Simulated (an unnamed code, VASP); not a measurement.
# Bi4Te: VASP beside the unnamed code

File INCAR:

```
PREC = Accurate ; ENCUT = 600
EDIFF = 1E-6 ; ISMEAR = 0
SIGMA = 0.1 ; LREAL = F
LASPH = T ; NELM = 100
ALGO = Fast ; ISIF = 3
LWAVE = F ; LCHARG = F
GGA = PE ; IBRION = 2
NSW = 90 ; EDIFFG = -0.04
```

File KPOINTS:

```
Automatic mesh
0
Gamma
  3 3 3
```

File POSCAR:

```
Bi4Te
1.0
    3.3107322300      1.9114521400      4.3528080800
   -3.3107322300      1.9114521400      4.3528080800
    0.0000000000     -3.8229042900      4.3528080800
Bi Te
4 1
Direct
    0.5000000000      0.5000000000      0.5000000000
    0.5684095700      0.4315904300      0.0000000000
    0.0000000000      0.5684095700      0.4315904300
    0.4315904300      0.0000000000      0.5684095700
    0.0000000000      0.0000000000      0.0000000000
```

Input for the unnamed code:

```yaml
crystal:
  lattice:
    - [3.31073223, 1.91145214, 4.35280808]
    - [-3.31073223, 1.91145214, 4.35280808]
    - [0.0, -3.82290429, 4.35280808]
  atoms:
    - { symbol: Bi, position: [0.5, 0.5, 0.5] }
    - { symbol: Bi, position: [0.56840957, 0.43159043, 0.0] }
    - { symbol: Bi, position: [0.0, 0.56840957, 0.43159043] }
    - { symbol: Bi, position: [0.43159043, 0.0, 0.56840957] }
    - { symbol: Te, position: [0.0, 0.0, 0.0] }
basis:
  ecutwfc: 420
kpoints:
  mp_grid: { grid: [3, 3, 3] }
hamiltonian:
  xc: pbe
scf:
  occupations: { method: gaussian, width: 0.1 }
  lower_state_search: "off"
output:
  forces: true
  stress: true
  eigenvalues: true
relax:
  adjacent_minimum: "off"
  f_tol: 0.04
  max_steps: 70
  cell: { stress_tol: 0.4 }
```

Alike in both runs: task relaxation of cell and atoms; functional PBE; k mesh 3 × 3 × 3; occupations gaussian, width 0.1 eV; no spin polarisation.

|  | VASP | unnamed code |
| --- | --- | --- |
| version | VASP 6.6.1 | unnamed code |
| potentials or method | VASP PAW PBE potentials, release 64 (Bi_d, Te), cutoff 600 eV | scalar-relativistic, plane waves, PAW |
| valence electrons in the cell | 66 | 76 |

```csv
,VASP,unnamed code,unnamed code less VASP
"gap on the k mesh at the Fermi level, each at its own relaxed structure (eV)",none,none,-
relaxed volume (Å³/atom),41.63,41.51,-0.115
relaxed cell length with the largest relative difference (Å),6.440,6.425,-0.0154
```

A gap of «none» marks a metal or a gap that the smearing closes. VASP's potentials hold 66 valence electrons a cell and the unnamed code's 76, so a difference there can come from the potentials and not from the codes.

The k mesh is coarse, so the values compare programs but aren't converged. Spin-orbit coupling is off throughout. Noted on VASP's run: the volume moved by over 15 %.

How long it took:

|  | VASP | unnamed code |
| --- | --- | --- |
| wall time | not given | 47 s |
| run on | 1 core | 1 thread |
| processor | Intel Xeon Platinum 8488C (Sapphire Rapids) | Arm Neoverse V1 |
| launch command | `mpirun -np 1 vasp_std > vasp.out` | `dft run input.yaml --threads 1 --pin off --max-ram 2560MiB --backend cpu --events-out ev --progress --plain --runs-dir out` |

Each time is that of a single run on a host shared with other jobs, which can slow it. The unnamed code's time covers its whole relaxation, of 8 steps. The unnamed code was a development build.
